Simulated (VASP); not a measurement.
N, 12 atoms in the cell. The cell holds a disordered packing, 12 atoms: a = 7.124 Å, b = 7.124 Å, c = 7.124 Å, α = 90.00°, β = 90.00°, γ = 90.00°. 

```yaml
Program: VASP 6.6.1
Task: single point
Functional: PBE
Dispersion: D3(BJ)
Potentials_or_basis: VASP PAW PBE potentials, release 64 (N_h)
Cutoff: 1000 eV
k_mesh: 1 × 1 × 1
Occupations: fermi-dirac, width 0.05 eV
Spin: no spin polarisation
Dipole_correction: no
Further_INCAR_settings: ALGO = Normal; EDIFF = 1e-06; NBANDS = 42
```

Potentials or basis: VASP PAW PBE potentials, release 64 (N_h).

Run with:

```console
$ cat potpaw_PBE.64/N_h/POTCAR > POTCAR
$ mpirun -np 1 vasp_gam > vasp.out
```

Hardware: 1 thread of AMD EPYC 7R13 Processor (Zen 3) (shared host).

Q: How long does it take, and how much memory?

A: Wall time 64 s on 1 thread of AMD EPYC 7R13 Processor (Zen 3), on a shared host, peak memory 0.85 GiB. Counts: scf iterations 14, k points 1.
